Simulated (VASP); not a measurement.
# ZnGeP2 (I-42d) in VASP: further runs

Aim: see how the results for ZnGeP2 move with the level of theory and the settings. Levels: PBE, r2SCAN. Tasks: single point.

Program: VASP 6.6.1. These are calculated values, not measurements. Logs are shortened: lines on timing, memory, paths and dates and some standing lists are left out, and cuts for length are marked.

## (1) The cell of the first run

It takes space group I-42d (No. 122, tetragonal). Conventional cell: a = 5.556 Å, b = 5.556 Å, c = 10.946 Å, α = 90.00°, β = 90.00°, γ = 90.00°. Within 3.2 Å of Zn (site symmetry -4) lie 4 P at 2.41 Å. Ge (site symmetry -4) has 4 P at 2.38 Å within 3.1 Å. Within 3.1 Å of P (site symmetry 2) lie 2 Ge at 2.38 Å and 2 Zn at 2.41 Å.

## (2) Single point, PBE (strain +2.0%)

INCAR reads:

```
PREC = Accurate
ENCUT = 500
EDIFF = 1E-6
ISMEAR = -1
SIGMA = 0.02
LREAL = F
LASPH = T
NELM = 120
ALGO = Normal
ISIF = 2
LWAVE = F
LCHARG = T
GGA = PE
LELF = T
LVHAR = T
NBANDS = 46
GGA_COMPAT = F
```

KPOINTS reads:

```
regular mesh
0
Gamma
  6 6 6
```

POSCAR reads:

```
ZnGeP2
1.0
   -2.7778073965      2.7778073965      5.4728975608
    2.7778073965     -2.7778073965      5.4728975608
    2.7778073965      2.7778073965     -5.4728975608
Zn Ge P
2 2 4
Direct
    0.7500000000      0.2500000000      0.5000000000
    0.0000000000      0.0000000000      0.0000000000
    0.2500000000      0.7500000000      0.5000000000
    0.5000000000      0.5000000000      0.0000000000
    0.1308525761      0.6250000000      0.0058525761
    0.8750000000      0.8691474239      0.4941474239
    0.3750000000      0.3808525761      0.5058525761
    0.6191474239      0.1250000000      0.9941474239
```

Potentials or basis: VASP PAW PBE potentials, release 64 (Zn, Ge_d, P).

Command:

```sh
cat potpaw_PBE.64/Zn/POTCAR potpaw_PBE.64/Ge_d/POTCAR potpaw_PBE.64/P/POTCAR > POTCAR
mpirun -np 1 vasp_std > vasp.out
```

OUTCAR:

```text
PREC = Accurate
   ENCUT = 500
   EDIFF = 1E-6
   ISMEAR = -1
   LREAL = F
   LASPH = T
   NELM = 120
   ISIF = 2
   GGA = PE

 ion  position               nearest neighbor table
   1  0.750  0.250  0.500-   5 2.41   6 2.41   7 2.41   8 2.41
   2  0.000  0.000  0.000-   7 2.41   8 2.41   5 2.41   6 2.41
   3  0.250  0.750  0.500-   6 2.38   5 2.38   7 2.38   8 2.38
   4  0.500  0.500  0.000-   8 2.38   6 2.38   7 2.38   5 2.38
   5  0.131  0.625  0.006-   3 2.38   4 2.38   1 2.41   2 2.41
   6  0.875  0.869  0.494-   3 2.38   4 2.38   1 2.41   2 2.41
   7  0.375  0.381  0.506-   3 2.38   4 2.38   2 2.41   1 2.41
   8  0.619  0.125  0.994-   4 2.38   3 2.38   2 2.41   1 2.41

  LATTYP: Found a body centered tetragonal cell.
 ALAT       =     5.5556147930
 C/A-ratio  =     1.9702221139

  Lattice vectors:

 A1 = (  -2.7778073965,   2.7778073965,   5.4728975608)
 A2 = (   2.7778073965,  -2.7778073965,   5.4728975608)
 A3 = (   2.7778073965,   2.7778073965,  -5.4728975608)

Analysis of symmetry for initial positions (statically):
=====================================================================
 Subroutine PRICEL returns:
 Original cell was already a primitive cell.

 Routine SETGRP: Setting up the symmetry group for a
 body centered tetragonal supercell.

 Subroutine GETGRP returns: Found  8 space group operations
 (whereof  4 operations were pure point group operations)
 out of a pool of 16 trial point group operations.

The static configuration has the point symmetry S_4 .
 The point group associated with its full space group is D_2d.

Analysis of symmetry for dynamics (positions and initial velocities):
=====================================================================
 Subroutine PRICEL returns:
 Original cell was already a primitive cell.

 Routine SETGRP: Setting up the symmetry group for a
 body centered tetragonal supercell.

 Subroutine GETGRP returns: Found  8 space group operations
 (whereof  4 operations were pure point group operations)
 out of a pool of 16 trial point group operations.

The dynamic configuration has the point symmetry S_4 .
 The point group associated with its full space group is D_2d.

 Subroutine INISYM returns: Found  8 space group operations
 (whereof  4 operations are pure point group operations),
 and found     1 'primitive' translations
[... 108 lines left out ...]
   LREAL  =      F    real-space projection
   EDIFFG = 0.1E-04   stopping-criterion for IOM
   NSW    =      0    number of steps for IOM
   IBRION =     -1    ionic relax: 0-MD 1-quasi-New 2-CG
   NFREE  =      0    steps in history (QN), initial steepest desc. (CG)
   ISIF   =      2    stress and relaxation
   ISYM   =      2    0-nonsym 1-usesym 2-fastsym
   POTIM  = 0.5000    time-step for ionic-motion
   TEBEG  =    0.0;   TEEND  =   0.0 temperature during run
   PSTRESS=    0.0 pullay stress
   NELECT =      72.0000    total number of electrons
   NUPDOWN=      -1.0000    fix difference up-down
   EMIN   =  10.00;   EMAX   =-10.00  energy-range for DOS
   EFERMI =   0.00;   METHOD = LEGACY
   ISMEAR =    -1;   SIGMA  =   0.02  broadening in eV -4-tet -1-fermi 0-gaus
   EFERMI_NEDOS =   21; number of points for ismear=-14 and -15
   IALGO  =     38    algorithm
   IMIX   =      4    mixing-type and parameters
     AMIX     =   0.40;   BMIX     =  1.00
     AMIX_MAG =   1.60;   BMIX_MAG =  1.00
  volume/ion in A,a.u.               =      21.12       142.49
  Fermi-wavevector in a.u.,A,eV,Ry     =   1.232041  2.328220 20.652622  1.517925
  Thomas-Fermi vector in A             =   2.366827
   LORBIT       =      0    0 simple, 1 ext, 2 COOP (PROOUT), +10 PAW based schemes
   GGA     = PE    functional components
   LHFCALC =     F    Hartree Fock is set to
   AEXX    =    0.0000 exact exchange contribution
   IVDW    =     0    specifies the selected vdW correction
   LEPSILON=     F    determine dielectric tensor
   LRPA    =     F    only Hartree local field effects (RPA)
 non-spin polarized calculation
  energy-cutoff  :      500.00
  volume of cell :      168.92
 maximum number of plane-waves:      4304
 NGX is ok and might be reduce to    50

 number of electron      72.0000039 magnetization

 Free energy of the ion-electron system (eV)
  ---------------------------------------------------
  ext. energy  EPLUGINS =         0.00000000
  ---------------------------------------------------
  free energy    TOTEN  =       -34.52871292 eV

  energy without entropy =      -34.52871292  energy(sigma->0) =      -34.52871292

 E-fermi :   4.2185     XC(G=0):  -9.5954

 val. band max:        3.8011399555   @ k =   0.0000   0.0000   0.0000
 cond. band min:       4.8079185386   @ k =   0.0000   0.0000   0.0000
 fundamental gap:      1.0067785831
 Fermi energy:         4.2184826656

 k-point     1 :       0.0000    0.0000    0.0000
  band No.  band energies     occupation
      1     -20.9786      2.00000
      2     -20.9765      2.00000
      3     -20.9765      2.00000
      4     -20.9737      2.00000
      5     -20.9681      2.00000
      6     -20.9681      2.00000
[... 1165 lines left out ...]
     45       8.2514      0.00000
     46       8.7312      0.00000

 [... further k-points ...]

------------------------ aborting loop because EDIFF is reached ----------------------------------------

  FORCE on cell =-STRESS in cart. coord.  units (eV):
  Direction    XX          YY          ZZ          XY          YZ          ZX
  --------------------------------------------------------------------------------------
  -------------------------------------------------------------------------------------
  Total       -2.1121796     -2.1121796     -2.1630068      0.0000000      0.0000000     -0.0000000
  in kB      -20.0336400    -20.0336400    -20.5157259      0.0000000      0.0000000     -0.0000000
  external PRESSURE =     -20.1943353 kB  Pullay stress =       0.0000000 kB

 VOLUME and BASIS-vectors are now :
 -----------------------------------------------------------------------------
  energy-cutoff  :      500.00
  volume of cell :      168.92
      direct lattice vectors                 reciprocal lattice vectors
    -2.777807397  2.777807397  5.472897561     0.000000000  0.179998081  0.091359284
     2.777807397 -2.777807397  5.472897561     0.179998081  0.000000000  0.091359284
     2.777807397  2.777807397 -5.472897561     0.179998081  0.179998081  0.000000000

 POSITION                                       TOTAL-FORCE (eV/Angst)
 -----------------------------------------------------------------------------------
      0.00000      2.77781      2.73645        -0.000000      0.000000     -0.000000
      0.00000      0.00000      0.00000        -0.000000      0.000000     -0.000000
      2.77781      0.00000      2.73645        -0.000000      0.000000     -0.000000
      0.00000      0.00000      5.47290        -0.000000      0.000000      0.000000
      1.38890     -1.35639      4.10467        -0.000000     -0.069370      0.000000
      1.35639      1.38890      6.84112         0.069370     -0.000000     -0.000000
      1.42142      1.38890      1.36822        -0.069370      0.000000      0.000000
      1.38890      4.13420     -1.36822        -0.000000      0.069370     -0.000000
 -----------------------------------------------------------------------------------
    total drift:                               -0.000006     -0.000006     -0.000007

  FREE ENERGIE OF THE ION-ELECTRON SYSTEM (eV)
  ---------------------------------------------------
  free  energy   TOTEN  =       -34.5287129178 eV

  energy  without entropy=      -34.5287129178  energy(sigma->0) =      -34.52871292
```

Wall time 5.4 min (1 thread of Intel Xeon Platinum 8259CL at 2.50GHz (Skylake/Cascade Lake), shared host); peak memory 0.45 GiB.

What came out:

```yaml
Free_energy: -34.5287 eV
Pressure: -2.0 GPa
Largest_force: 0.069 eV/Å
Band_gap_on_the_k_mesh: 1.01 eV
```

Forces on the atoms (eV/Å):
```
Zn   0.000  0.000  0.000
Zn   0.000  0.000  0.000
Ge   0.000  0.000  0.000
Ge   0.000  0.000  0.000
P    0.000 -0.069  0.000
P    0.069  0.000  0.000
P   -0.069  0.000  0.000
P    0.000  0.069  0.000
```

Caveat: the cell differs from its parent crystal (strain +2.0%). A k mesh can miss the band edges.

## (3) Single point, PBE (strain +3.0%)

INCAR reads:

```
SYSTEM = ZnGeP2
  ALGO = Normal
  EDIFF = 1E-6
  ENCUT = 500
  GGA = PE
  GGA_COMPAT = .False.
  ISIF = 2
  ISMEAR = -1
  LASPH = .True.
  LCHARG = .True.
  LELF = .True.
  LREAL = .False.
  LVHAR = .True.
  LWAVE = .False.
  NBANDS = 46
  NELM = 120
  PREC = Accurate
  SIGMA = 0.02
```

KPOINTS reads:

```
k-points
0
Gamma
  6 6 6
  0 0 0
```

POSCAR reads:

```
ZnGeP2
1.0
   -2.8050408024      2.8050408024      5.5265534193
    2.8050408024     -2.8050408024      5.5265534193
    2.8050408024      2.8050408024     -5.5265534193
Zn Ge P
2 2 4
Direct
    0.7500000000      0.2500000000      0.5000000000
    0.0000000000      0.0000000000      0.0000000000
    0.2500000000      0.7500000000      0.5000000000
    0.5000000000      0.5000000000      0.0000000000
    0.1316867243      0.6250000000      0.0066867243
    0.8750000000      0.8683132757      0.4933132757
    0.3750000000      0.3816867243      0.5066867243
    0.6183132757      0.1250000000      0.9933132757
```

Potentials or basis: VASP PAW PBE potentials, release 64 (Zn, Ge_d, P).

Command:

```sh
cat potpaw_PBE.64/Zn/POTCAR potpaw_PBE.64/Ge_d/POTCAR potpaw_PBE.64/P/POTCAR > POTCAR
mpirun -np 1 vasp_std > vasp.out
```

Wall time 5.9 min (1 thread of Intel Xeon Platinum 8259CL at 2.50GHz (Skylake/Cascade Lake), shared host); peak memory 0.45 GiB.

It converged, with:

| Item | Value |
| --- | --- |
| Free energy | -34.4373 eV |
| Pressure | -3.8 GPa |
| Largest force | 0.069 eV/Å |
| Band gap on the k mesh | 0.81 eV |

Forces in eV/Å, atoms in the order of the input:
```
Zn   0.000  0.000  0.000
Zn   0.000  0.000  0.000
Ge   0.000  0.000  0.000
Ge   0.000  0.000  0.000
P    0.000 -0.069  0.000
P    0.069  0.000  0.000
P   -0.069  0.000  0.000
P    0.000  0.069  0.000
```

Levels at points of the mesh, in eV from the valence-band top:
```
           k point  band 32  band 33  band 34  band 35  band 36  band 37  band 38  band 39  band 40  band 41
(0.00, 0.00, 0.00)    -2.25    -2.25    -0.08    -0.08     0.00     0.81     1.59     1.72     3.14     3.14
(0.50, 0.00, 0.00)    -2.50    -2.23    -1.64    -1.44    -0.82     2.14     2.39     2.81     3.85     4.08
(0.50, 0.50, 0.00)    -1.71    -1.06    -1.06    -0.65    -0.65     1.04     1.04     2.92     2.92     4.03
(0.50, 0.50, 0.50)    -2.34    -1.74    -1.74    -1.15    -1.15     1.33     1.33     1.66     1.66     2.53
```

Caveat: the cell differs from its parent crystal (strain +3.0%); the cell stands under tension. A k mesh can miss the band edges.

[end of part 1 of 2]
